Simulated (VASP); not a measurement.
Here is a VASP 6.6.1 calculation.

File INCAR:

```
SYSTEM = Si4W
PREC = Accurate
ENCUT = 520
EDIFF = 1E-6
ISMEAR = 0
SIGMA = 0.1
LREAL = .False.
LASPH = .True.
NELM = 60
ALGO = Normal
ISIF = 2
LWAVE = .False.
LCHARG = .False.
GGA = PE
NBANDS = 41
```

File KPOINTS:

```
regular mesh
0
Gamma
  6 6 6
  0 0 0
```

POSCAR

```
Si4W
1.0
    3.1164967517     -3.6468122414      0.0000000000
    3.1164967517      3.6468122414      0.0000000000
    0.0000000000      0.0000000000      6.1522978756
Si W
8 2
Direct
    0.5010049626      0.7614858057      0.1410059588
    0.4989950374      0.2385141943      0.1410059588
    0.2385141943      0.4989950374      0.8589940412
    0.7614858057      0.5010049626      0.8589940412
    0.0010049626      0.2614858057      0.3589940412
    0.7385141943      0.9989950374      0.6410059588
    0.9989950374      0.7385141943      0.3589940412
    0.2614858057      0.0010049626      0.6410059588
    0.0000000000      0.0000000000      0.0000000000
    0.5000000000      0.5000000000      0.5000000000
```

Potentials or basis: VASP PAW PBE potentials, release 64 (Si, W_sv).

Launch:

```bash
$ cat potpaw_PBE.64/Si/POTCAR potpaw_PBE.64/W_sv/POTCAR > POTCAR
$ mpirun -np 1 vasp_std > vasp.out
```

(1) What does it give for the band gap on the k mesh?

(2) Predict the pressure.

(3) Estimate the largest force.

Results:

(1) zero (bands 30 and 31 overlap by 0.78 eV).

(2) 9.9 GPa.

(3) 0.011 eV/Å.

Caveat: the cell stands under pressure; spin-orbit coupling is left out, which moves the levels of the heavy elements.

The PBE single point behind this (10 atoms in its input) took 2.3 min of wall time on one MPI rank of AMD EPYC 9R45 (Zen 5). The host was shared with other jobs, which can slow a run.
